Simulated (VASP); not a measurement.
Set up this calculation in VASP 6.6.1, as the native input.

| Quantity | Value |
| --- | --- |
| Task | single point |
| Functional | PBE |
| Potentials or basis | VASP PAW PBE potentials, release 64 (Mn_pv) |
| Cutoff | 520 eV |
| k mesh | 19 × 19 × 19 |
| Occupations | fermi-dirac, width 0.0612256 eV |
| Spin | no spin polarisation |
| Dipole correction | no |
| Further INCAR settings | ALGO = Normal; EDIFF = 1e-07; NBANDS = 12 |

The structure of Mn lies in POSCAR:

```
Mn
1.0
   -1.3919029982      1.3919029982      1.3919029982
    1.3919029982     -1.3919029982      1.3919029982
    1.3919029982      1.3919029982     -1.3919029982
Mn
1
Direct
    0.0000000000      0.0000000000      0.0000000000
```

One way to write it, as run:

INCAR

```
SYSTEM = Mn
PREC = Accurate
ENCUT = 520
EDIFF = 1E-7
ISMEAR = -1
SIGMA = 0.06122561905347299
LREAL = .False.
LASPH = .True.
NELM = 60
ALGO = Normal
ISIF = 2
LWAVE = .False.
LCHARG = .True.
GGA = PE
LELF = .True.
LVHAR = .True.
NBANDS = 12
```

KPOINTS

```
regular mesh
0
Gamma
  19 19 19
  0 0 0
```

Potentials or basis: VASP PAW PBE potentials, release 64 (Mn_pv).

The run is started by

```console
$ cat potpaw_PBE.64/Mn_pv/POTCAR > POTCAR
$ mpirun -np 1 vasp_std > vasp.out
```

It gave:

The pressure is -0.2 GPa.

Caveat: the run has no spin polarisation.

Wall time 16 s on 1 thread of Intel Xeon 6975P-C, on a shared host, peak memory 0.14 GiB.
